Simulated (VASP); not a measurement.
# Pb (Im-3m) in VASP: settings compared, part 2 of 2

VASP 6.6.1. The steps go on from the part before.

**3. Single point, PBE (31.94 Å³/atom)**

This run uses another cell than the first one, of 31.94 Å³/atom.

File INCAR:

```
PREC = Accurate
ENCUT = 500
EDIFF = 1E-6
ISMEAR = 0
SIGMA = 0.05
LREAL = F
LASPH = T
NELM = 120
ALGO = Normal
ISIF = 2
LWAVE = F
LCHARG = T
GGA = PE
LELF = T
LVHAR = T
NBANDS = 13
GGA_COMPAT = F
```

File KPOINTS:

```
Automatic mesh
0
Gamma
  8 8 8
```

File POSCAR:

```
Pb
1.0
   -1.9988189641      1.9988189641      1.9988189641
    1.9988189641     -1.9988189641      1.9988189641
    1.9988189641      1.9988189641     -1.9988189641
Pb
1
Direct
    0.0000000000      0.0000000000      0.0000000000
```

Potentials or basis: VASP PAW PBE potentials, release 64 (Pb_d).

On the command line:

```sh
> cat potpaw_PBE.64/Pb_d/POTCAR > POTCAR
> mpirun -np 1 vasp_std > vasp.out
```

OUTCAR:

```text
PREC = Accurate
   ENCUT = 500
   EDIFF = 1E-6
   ISMEAR = 0
   LREAL = F
   LASPH = T
   NELM = 120
   ISIF = 2
   GGA = PE

 ion  position               nearest neighbor table
   1  0.000  0.000  0.000-

  LATTYP: Found a body centered cubic cell.
 ALAT       =     3.9976379282

  Lattice vectors:

 A1 = (  -1.9988189641,   1.9988189641,   1.9988189641)
 A2 = (   1.9988189641,  -1.9988189641,   1.9988189641)
 A3 = (   1.9988189641,   1.9988189641,  -1.9988189641)

Analysis of symmetry for initial positions (statically):
=====================================================================
 Subroutine PRICEL returns:
 Original cell was already a primitive cell.

 Routine SETGRP: Setting up the symmetry group for a
 body centered cubic supercell.

 Subroutine GETGRP returns: Found 48 space group operations
 (whereof 48 operations were pure point group operations)
 out of a pool of 48 trial point group operations.

The static configuration has the point symmetry O_h .

[... 164 lines left out ...]
 Fermi energy:         6.7730812062

 k-point     1 :       0.0000    0.0000    0.0000
  band No.  band energies     occupation
      1     -10.3760      2.00000
      2     -10.3760      2.00000
      3     -10.3760      2.00000
      4     -10.1689      2.00000
      5     -10.1689      2.00000
      6      -4.7024      2.00000
      7      13.9036      0.00000
      8      13.9036      0.00000
      9      13.9036      0.00000
     10      17.7438      0.00000
     11      17.7438      0.00000
     12      17.7438      0.00000
     13      17.8019      0.00000
[... 354 lines left out ...]
  band No.  band energies     occupation
      1     -10.3343      2.00000
      2     -10.2754      2.00000
      3     -10.2585      2.00000
      4     -10.1938      2.00000
      5     -10.1114      2.00000
      6      -1.0955      2.00000
      7       5.5574      2.00000
      8       8.1642      0.00000
      9       8.8130      0.00000
     10      13.0357      0.00000
     11      17.1563      0.00000
     12      19.4067      0.00000
     13      19.4821      0.00000

 [... further k-points ...]

------------------------ aborting loop because EDIFF is reached ----------------------------------------

  FORCE on cell =-STRESS in cart. coord.  units (eV):
  Direction    XX          YY          ZZ          XY          YZ          ZX
  --------------------------------------------------------------------------------------
  -------------------------------------------------------------------------------------
  Total       -0.0121532     -0.0121532     -0.0121532      0.0000000     -0.0000000      0.0000000
  in kB       -0.6095674     -0.6095674     -0.6095674      0.0000000     -0.0000000      0.0000000
  external PRESSURE =      -0.6095674 kB  Pullay stress =       0.0000000 kB

 VOLUME and BASIS-vectors are now :
 -----------------------------------------------------------------------------
  energy-cutoff  :      500.00
  volume of cell :       31.94
      direct lattice vectors                 reciprocal lattice vectors
    -1.998818964  1.998818964  1.998818964     0.000000000  0.250147717  0.250147717
     1.998818964 -1.998818964  1.998818964     0.250147717  0.000000000  0.250147717
     1.998818964  1.998818964 -1.998818964     0.250147717  0.250147717  0.000000000

 POSITION                                       TOTAL-FORCE (eV/Angst)
 -----------------------------------------------------------------------------------
      0.00000      0.00000      0.00000         0.000000      0.000000      0.000000
 -----------------------------------------------------------------------------------
    total drift:                               -0.000000     -0.000000     -0.000000

  FREE ENERGIE OF THE ION-ELECTRON SYSTEM (eV)
  ---------------------------------------------------
  free  energy   TOTEN  =        -3.5455213393 eV

  energy  without entropy=       -3.5448386161  energy(sigma->0) =       -3.54517998
```

stdout:

```text
POSCAR found type information on POSCAR Pb
 POSCAR found :  1 types and       1 ions
 scaLAPACK will be used
 LDA part: xc-table for (Slater+PW92), standard interpolation
 POSCAR, INCAR and KPOINTS ok, starting setup
 FFT: planning ... GRIDC
 FFT: planning ... GRID_SOFT
 FFT: planning ... GRID
 WAVECAR not read
 entering main loop
```

Run time: 17 s. Hardware: 1 thread of Intel Xeon 8259CL, shared host; peak memory 0.16 GiB.

Results:

```
Free energy            : -3.5455 eV
Pressure               : -0.1 GPa
Band gap on the k mesh : zero (bands 7 and 8 overlap by 8.98 eV)
```

Caveat: spin-orbit coupling is left out, which moves the levels of the heavy elements.

**4. Single point, r2SCAN**

This run uses another cell than the first one, of 31.94 Å³/atom.

POSCAR is that of step 3.

File INCAR.step1:

```
SYSTEM = Pb
  ALGO = Normal
  EDIFF = 1E-5
  ENCUT = 550
  GGA = PE
  GGA_COMPAT = .FALSE.
  ISMEAR = 0
  LASPH = .TRUE.
  LCHARG = .FALSE.
  LREAL = .FALSE.
  LWAVE = .TRUE.
  NBANDS = 13
  NELM = 120
  PREC = Accurate
  SIGMA = 0.05
```

File INCAR.step2:

```
SYSTEM = Pb
  ALGO = Normal
  EDIFF = 1E-6
  ENCUT = 550
  GGA_COMPAT = .FALSE.
  ISIF = 2
  ISMEAR = 0
  ISTART = 1
  LASPH = .TRUE.
  LCHARG = .FALSE.
  LMIXTAU = .TRUE.
  LREAL = .FALSE.
  LWAVE = .FALSE.
  METAGGA = R2SCAN
  NBANDS = 13
  NELM = 120
  PREC = Accurate
  SIGMA = 0.05
```

File KPOINTS:

```
k-points
0
G
  14 14 14
  0 0 0
```

On the command line:

```sh
> cat potpaw_PBE.64/Pb_d/POTCAR > POTCAR
> cp INCAR.step1 INCAR
> mpirun -np 1 vasp_std > vasp.out
> cp INCAR.step2 INCAR
> mpirun -np 1 vasp_std > vasp.out
```

It took 4.2 min on 1 thread of Intel Xeon 8259CL, shared host; peak memory 0.19 GiB.

Results (log left out):

```
Free energy            : -56.2309 eV
Pressure               : -1.3 GPa
Band gap on the k mesh : zero (bands 7 and 8 overlap by 9.43 eV)
```

Levels at points of the mesh, in eV from the Fermi level:
| k point | band 5 | band 6 | band 7 | band 8 | band 9 | band 10 |
| --- | --- | --- | --- | --- | --- | --- |
| (0.00, 0.00, 0.00) | -17.46 | -11.88 | 7.52 | 7.52 | 7.52 | 11.86 |
| (0.50, 0.00, 0.00) | -17.33 | -8.14 | -3.91 | 3.43 | 5.34 | 7.91 |
| (0.50, 0.50, 0.50) | -17.36 | -5.49 | -0.34 | -0.34 | -0.34 | 5.02 |

Caveat: the PAW data sets were made with another functional, which shifts forces and pressure a little; spin-orbit coupling is left out, which moves the levels of the heavy elements.

**5. Overview**

| level | cell | k mesh | cutoff (eV) | gap on the mesh (eV) | pressure (GPa) |
| --- | --- | --- | --- | --- | --- |
| PBE | a = 3.421 Å, angles 109.5°, 1 atom | 8 × 8 × 8 | 500 | none | 1.6 |
| PBE | a = 3.462 Å, angles 109.5°, 1 atom | 8 × 8 × 8 | 500 | none | -0.1 |
| r2SCAN | a = 3.462 Å, angles 109.5°, 1 atom | 14 × 14 × 14 | 550 | none | -1.3 |

Alike in all rows: task single point; potentials or basis VASP PAW PBE potentials, release 64 (Pb_d); no spin polarisation; smearing gaussian 0.05 eV.

Caveats: spin-orbit coupling is left out, which moves the levels of the heavy elements; the PAW data sets were made with another functional, which shifts forces and pressure a little (at least some runs).

Total energies depend on the potentials used, so only differences within one code and one set of settings carry meaning.
